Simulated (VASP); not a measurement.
# NaCl (Pm-3m) in VASP: single point with PBEsol

Aim: the single point of NaCl with PBEsol.

Program: VASP 6.6.1. These are calculated values, not measurements. Logs are shortened: lines on timing, memory, paths and dates and some standing lists are left out, and cuts for length are marked.

## (1) The cell of the first run

It takes space group Pm-3m (No. 221, cubic). Conventional cell: a = 3.436 Å, b = 3.436 Å, c = 3.436 Å, α = 90.00°, β = 90.00°, γ = 90.00°. Na (site symmetry m-3m) has 8 Cl at 2.98 Å and 6 Na at 3.44 Å within 3.9 Å. Within 3.9 Å of Cl (site symmetry m-3m) lie 8 Na at 2.98 Å and 6 Cl at 3.44 Å.

## (2) Single point, PBEsol (Cs replaced by Na, lengths x 0.865, strained)

Input file INCAR:

```
  PREC = Accurate
  ENCUT = 500
  EDIFF = 1E-6
  ISMEAR = 0
  SIGMA = 0.1
  LREAL = F
  LASPH = T
  NELM = 120
  ALGO = Normal
  ISIF = 2
  LWAVE = F
  LCHARG = F
  GGA = PS
  NBANDS = 14
  GGA_COMPAT = F
```

Input file KPOINTS:

```
regular mesh
0
Gamma
  6 6 6
```

Input file POSCAR:

```
NaCl
1.0
    3.4363291737      0.0000000000      0.0000000000
    0.0000000000      3.4363291737      0.0000000000
    0.0000000000      0.0000000000      3.4363291737
Na Cl
1 1
Direct
    0.0000000000      0.0000000000      0.0000000000
    0.5000000000      0.5000000000      0.5000000000
```

Potentials or basis: VASP PAW PBE potentials, release 64 (Na_pv, Cl).

Command:

```
> cat potpaw_PBE.64/Na_pv/POTCAR potpaw_PBE.64/Cl/POTCAR > POTCAR
> mpirun -np 1 vasp_std > vasp.out
```

OUTCAR:

```text
PREC = Accurate
   ENCUT = 500
   EDIFF = 1E-6
   ISMEAR = 0
   LREAL = F
   LASPH = T
   NELM = 120
   ISIF = 2
   GGA = PS

 ion  position               nearest neighbor table
   1  0.000  0.000  0.000-
   2  0.500  0.500  0.500-

  LATTYP: Found a simple cubic cell.
 ALAT       =     3.4363291737

  Lattice vectors:

 A1 = (   3.4363291737,   0.0000000000,   0.0000000000)
 A2 = (   0.0000000000,   3.4363291737,   0.0000000000)
 A3 = (   0.0000000000,   0.0000000000,   3.4363291737)

Analysis of symmetry for initial positions (statically):
=====================================================================
 Subroutine PRICEL returns:
 Original cell was already a primitive cell.

 Routine SETGRP: Setting up the symmetry group for a
 simple cubic supercell.

 Subroutine GETGRP returns: Found 48 space group operations
[... 9 lines left out ...]

 Routine SETGRP: Setting up the symmetry group for a
 simple cubic supercell.

 Subroutine GETGRP returns: Found 48 space group operations
[... 11 lines left out ...]
                                     Primitive cell

  volume of cell :      40.5774

  direct lattice vectors                    reciprocal lattice vectors
     3.436329174  0.000000000  0.000000000     0.291008209  0.000000000  0.000000000
     0.000000000  3.436329174  0.000000000     0.000000000  0.291008209  0.000000000
     0.000000000  0.000000000  3.436329174     0.000000000  0.000000000  0.291008209

  length of vectors
     3.436329174  3.436329174  3.436329174     0.291008209  0.291008209  0.291008209

  position of ions in fractional coordinates (direct lattice)
     0.000000000  0.000000000  0.000000000
     0.500000000  0.500000000  0.500000000

  ion indices of the primitive-cell ions
   primitive index   ion index
                 1           1
                 2           2

----------------------------------------------------------------------------------------

 KPOINTS: regular mesh

Automatic generation of k-mesh.
 Grid dimensions read from file:
 generate k-points for:    6    6    6

 Generating k-lattice:

  Cartesian coordinates                     Fractional coordinates (reciprocal lattice)
     0.048501368  0.000000000  0.000000000     0.166666667  0.000000000  0.000000000
     0.000000000  0.048501368  0.000000000     0.000000000  0.166666667  0.000000000
     0.000000000  0.000000000  0.048501368     0.000000000  0.000000000  0.166666667

  Length of vectors
     0.048501368  0.048501368  0.048501368

  Shift w.r.t. Gamma in fractional coordinates (k-lattice)
     0.000000000  0.000000000  0.000000000

 Subroutine IBZKPT returns following result:
 ===========================================

 Found     20 irreducible k-points:

 Following reciprocal coordinates:
            Coordinates               Weight
  0.000000  0.000000  0.000000      1.000000
  0.166667  0.000000  0.000000      6.000000
  0.333333  0.000000  0.000000      6.000000
  0.500000  0.000000  0.000000      3.000000
  0.166667  0.166667  0.000000     12.000000
  0.333333  0.166667  0.000000     24.000000
[... 12 lines left out ...]
  0.500000  0.500000  0.333333      6.000000
  0.500000  0.500000  0.500000      1.000000
   k-points           NKPTS =     20   k-points in BZ     NKDIM =     20   number of bands    NBANDS=     14
   number of dos      NEDOS =    301   number of ions     NIONS =      2
   total plane-waves  NPLWV =  21952
   dimension x,y,z NGX =    28 NGY =   28 NGZ =   28
   dimension x,y,z NGXF=    56 NGYF=   56 NGZF=   56
   ions per type =               1   1
   NGX,Y,Z   is equivalent  to a cutoff of  13.55, 13.55, 13.55 a.u.
   NGXF,Y,Z  is equivalent  to a cutoff of  27.09, 27.09, 27.09 a.u.
 SYSTEM =  unknown system
   PREC   = accura    normal or accurate (medium, high low for compatibility)
   ISTART =      0    job   : 0-new  1-cont  2-samecut
   ICHARG =      2    charge: 1-file 2-atom 10-const
   ISPIN  =      1    spin polarized calculation?
   LNONCOLLINEAR =      F non collinear calculations
   LSORBIT =      F    spin-orbit coupling
   LASPH  =      T    aspherical Exc in radial PAW
   ENCUT  =  500.0 eV  36.75 Ry    6.06 a.u.   6.27  6.27  6.27*2*pi/ulx,y,z
   NELM   =    120;   NELMIN=  2; NELMDL= -5     # of ELM steps
   EDIFF  = 0.1E-05   stopping-criterion for ELM
   LREAL  =      F    real-space projection
   EDIFFG = 0.1E-04   stopping-criterion for IOM
   NSW    =      0    number of steps for IOM
   IBRION =     -1    ionic relax: 0-MD 1-quasi-New 2-CG
   NFREE  =      0    steps in history (QN), initial steepest desc. (CG)
   ISIF   =      2    stress and relaxation
   ISYM   =      2    0-nonsym 1-usesym 2-fastsym
   POTIM  = 0.5000    time-step for ionic-motion
   TEBEG  =    0.0;   TEEND  =   0.0 temperature during run
   PSTRESS=    0.0 pullay stress
   NELECT =      14.0000    total number of electrons
   NUPDOWN=      -1.0000    fix difference up-down
   EMIN   =  10.00;   EMAX   =-10.00  energy-range for DOS
   EFERMI =   0.00;   METHOD = LEGACY
   ISMEAR =     0;   SIGMA  =   0.10  broadening in eV -4-tet -1-fermi 0-gaus
   EFERMI_NEDOS =   21; number of points for ismear=-14 and -15
   IALGO  =     38    algorithm
   IMIX   =      4    mixing-type and parameters
     AMIX     =   0.40;   BMIX     =  1.00
     AMIX_MAG =   1.60;   BMIX_MAG =  1.00
  volume/ion in A,a.u.               =      20.29       136.91
  Fermi-wavevector in a.u.,A,eV,Ry     =   1.148214  2.169809 17.937851  1.318395
  Thomas-Fermi vector in A             =   2.284890
   LORBIT       =      0    0 simple, 1 ext, 2 COOP (PROOUT), +10 PAW based schemes
   GGA     = PS    functional components
   LHFCALC =     F    Hartree Fock is set to
   AEXX    =    0.0000 exact exchange contribution
   IVDW    =     0    specifies the selected vdW correction
   LEPSILON=     F    determine dielectric tensor
   LRPA    =     F    only Hartree local field effects (RPA)
 non-spin polarized calculation
 Gauss-broadening in eV      SIGMA  =   0.10
  energy-cutoff  :      500.00
  volume of cell :       40.58
 maximum number of plane-waves:      1064
 NGX is ok and might be reduce to    28
   NGX = 13   NGY = 13   NGZ = 13

 number of electron      14.0000010 magnetization

 Free energy of the ion-electron system (eV)
  ---------------------------------------------------
  ext. energy  EPLUGINS =         0.00000000
  ---------------------------------------------------
  free energy    TOTEN  =        -6.72964728 eV

  energy without entropy =       -6.72964728  energy(sigma->0) =       -6.72964728

 E-fermi :   1.2658     XC(G=0):  -8.8402

 val. band max:        0.7806551003   @ k =   0.5000   0.5000   0.0000
 cond. band min:       4.8036038258   @ k =   0.0000   0.0000   0.0000
 fundamental gap:      4.0229487255
 Fermi energy:         1.2657606705

 k-point     1 :       0.0000    0.0000    0.0000
  band No.  band energies     occupation
      1     -21.0552      2.00000
      2     -21.0552      2.00000
      3     -21.0552      2.00000
      4     -12.7989      2.00000
      5       0.2312      2.00000
      6       0.2312      2.00000
      7       0.2312      2.00000
      8       4.8036      0.00000
      9       9.1212      0.00000
     10       9.1212      0.00000
     11      16.8935      0.00000
     12      16.8936      0.00000
     13      16.8943      0.00000
     14      16.8960      0.00000

 k-point     2 :       0.1667    0.0000    0.0000
  band No.  band energies     occupation
      1     -21.0686      2.00000
      2     -21.0540      2.00000
      3     -21.0540      2.00000
      4     -12.6991      2.00000
      5      -0.6546      2.00000
      6       0.2932      2.00000
      7       0.2932      2.00000
      8       5.5639      0.00000
      9       9.4362      0.00000
     10       9.7694      0.00000
     11      14.8380      0.00000
     12      14.8380      0.00000
     13      16.2251      0.00000
     14      17.1089      0.00000

 k-point     3 :       0.3333    0.0000    0.0000
  band No.  band energies     occupation
      1     -21.0952      2.00000
      2     -21.0516      2.00000
      3     -21.0516      2.00000
      4     -12.4863      2.00000
      5      -1.9502      2.00000
      6       0.4227      2.00000
      7       0.4227      2.00000
      8       6.8390      0.00000
      9      10.2040      0.00000
     10      10.3200      0.00000
     11      13.2594      0.00000
     12      13.2594      0.00000
     13      15.1861      0.00000
     14      16.9093      0.00000

 k-point     4 :       0.5000    0.0000    0.0000
  band No.  band energies     occupation
      1     -21.1084      2.00000
      2     -21.0504      2.00000
      3     -21.0504      2.00000
      4     -12.3722      2.00000
      5      -2.4863      2.00000
      6       0.4905      2.00000
      7       0.4905      2.00000
      8       7.6979      0.00000
      9       9.6552      0.00000
     10      11.1343      0.00000
     11      12.6801      0.00000
     12      12.6801      0.00000
     13      13.7068      0.00000
     14      17.9637      0.00000

 k-point     5 :       0.1667    0.1667    0.0000
  band No.  band energies     occupation
      1     -21.0685      2.00000
      2     -21.0653      2.00000
      3     -21.0528      2.00000
      4     -12.6053      2.00000
      5      -0.6927      2.00000
      6      -0.3886      2.00000
      7       0.3569      2.00000
      8       6.2559      0.00000
      9       9.7680      0.00000
     10      10.2213      0.00000
     11      13.2761      0.00000
[... 208 lines left out ...]
 k-point    18 :       0.5000    0.3333    0.3333
  band No.  band energies     occupation
      1     -21.0926      2.00000
      2     -21.0804      2.00000
      3     -21.0791      2.00000
      4     -11.9111      2.00000
      5      -1.5554      2.00000
      6      -1.0012      2.00000
      7      -0.9131      2.00000
      8       7.5767      0.00000
      9       8.3252      0.00000
     10       8.9619      0.00000
     11      14.3238      0.00000
     12      14.9044      0.00000
     13      15.0127      0.00000
     14      16.3304      0.00000

 k-point    19 :       0.5000    0.5000    0.3333
  band No.  band energies     occupation
      1     -21.0905      2.00000
      2     -21.0905      2.00000
      3     -21.0781      2.00000
      4     -11.8270      2.00000
      5      -1.4058      2.00000
      6      -1.4058      2.00000
      7      -0.8404      2.00000
      8       7.2282      0.00000
      9       8.3975      0.00000
     10       8.3975      0.00000
     11      13.9772      0.00000
     12      14.8309      0.00000
     13      16.6183      0.00000
     14      16.6183      0.00000

 k-point    20 :       0.5000    0.5000    0.5000
  band No.  band energies     occupation
      1     -21.0887      2.00000
      2     -21.0887      2.00000
      3     -21.0887      2.00000
      4     -11.7422      2.00000
      5      -1.2821      2.00000
      6      -1.2821      2.00000
      7      -1.2821      2.00000
      8       7.7369      0.00000
      9       7.7369      0.00000
     10       7.7369      0.00000
     11      12.8862      0.00000
     12      17.0585      0.00000
     13      17.0585      0.00000
     14      17.0585      0.00000

------------------------ aborting loop because EDIFF is reached ----------------------------------------

  FORCE on cell =-STRESS in cart. coord.  units (eV):
  Direction    XX          YY          ZZ          XY          YZ          ZX
  --------------------------------------------------------------------------------------
  -------------------------------------------------------------------------------------
  Total        0.0649322      0.0649322      0.0649322     -0.0000000      0.0000000      0.0000000
  in kB        2.5638152      2.5638152      2.5638152     -0.0000000      0.0000000      0.0000000
  external PRESSURE =       2.5638152 kB  Pullay stress =       0.0000000 kB

 VOLUME and BASIS-vectors are now :
 -----------------------------------------------------------------------------
  energy-cutoff  :      500.00
  volume of cell :       40.58
      direct lattice vectors                 reciprocal lattice vectors
     3.436329174  0.000000000  0.000000000     0.291008209  0.000000000  0.000000000
     0.000000000  3.436329174  0.000000000     0.000000000  0.291008209  0.000000000
     0.000000000  0.000000000  3.436329174     0.000000000  0.000000000  0.291008209

 POSITION                                       TOTAL-FORCE (eV/Angst)
 -----------------------------------------------------------------------------------
      0.00000      0.00000      0.00000         0.000000      0.000000      0.000000
      1.71816      1.71816      1.71816         0.000000      0.000000      0.000000
 -----------------------------------------------------------------------------------
    total drift:                               -0.000000      0.000000      0.000000

  FREE ENERGIE OF THE ION-ELECTRON SYSTEM (eV)
  ---------------------------------------------------
  free  energy   TOTEN  =        -6.7296472822 eV

  energy  without entropy=       -6.7296472822  energy(sigma->0) =       -6.72964728
```

It took 11 s on 1 thread of Intel Xeon 8259CL, shared host; peak memory 0.15 GiB.

Results:

- Free energy: -6.7296 eV
- Pressure: 0.3 GPa
- Band gap on the k mesh: 4.02 eV, indirect (least direct gap 4.57 eV)

Levels at points of the mesh, in eV from the valence-band top:
```
           k point  band 3  band 4  band 5  band 6  band 7  band 8  band 9  band 10  band 11  band 12
(0.00, 0.00, 0.00)  -21.84  -13.58   -0.55   -0.55   -0.55    4.02    8.34     8.34    16.11    16.11
(0.50, 0.00, 0.00)  -21.83  -13.15   -3.27   -0.29   -0.29    6.92    8.87    10.35    11.90    11.90
(0.50, 0.50, 0.00)  -21.83  -12.84   -2.52   -2.52    0.00    5.40    9.85    11.24    11.24    12.61
(0.50, 0.50, 0.50)  -21.87  -12.52   -2.06   -2.06   -2.06    6.96    6.96     6.96    12.11    16.28
```

Caveat: the cell differs from its parent crystal (Cs replaced by Na, lengths x 0.865, strained); the PAW data sets were made with another functional, which shifts forces and pressure a little.
